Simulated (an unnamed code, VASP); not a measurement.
# Two plane-wave programs on RbSrCl3

```xyz
5
Lattice="5.6963 0.0000 0.0000 0.0000 5.6963 0.0000 0.0000 0.0000 5.6963" Properties=species:S:1:pos:R:3 pbc="T T T"
Rb    2.8482    2.8482    3.2232
Sr    0.0000    0.0000    0.0000
Cl    2.8482    0.0000    0.0000
Cl    0.0000    2.8482    0.0000
Cl    0.0000    0.0000    2.8482
```

Change from the starting cell: all Rb atoms moved +0.375 Å, as atom 1 along Cartesian [0 0 1].

Alike in both runs: task single point; functional LDA; k mesh 4 × 4 × 4; occupations gaussian, width 0.05 eV; no spin polarisation.

```csv
,VASP,unnamed code
version,VASP 6.6.1,unnamed code
potentials or method,"VASP PAW LDA potentials, release 64 (Rb_sv, Sr_sv, Cl)","scalar-relativistic, plane waves, PAW"
plane-wave cutoff (eV),520,420
valence electrons in the cell,40,40
```

The unnamed code gave:

| Property | Result |
| --- | --- |
| gap on the k mesh at the Fermi level (eV) | 4.25 |
| least direct gap on the mesh (eV) | 4.47 |
| pressure (GPa) | -2.2 |
| rms of the force components (eV/Å) | 0.059 |

Problem. Estimate VASP's values.

Solution. gap on the k mesh at the Fermi level (eV): 4.26; least direct gap on the mesh (eV): 4.47; pressure (GPa): -2.2; rms of the force components (eV/Å): 0.059.

LDA's correlation is that of Perdew and Zunger in VASP and of Perdew and Wang (1992) in the unnamed code. Atom by atom the forces differ by 0.000 eV/Å (rms over components).
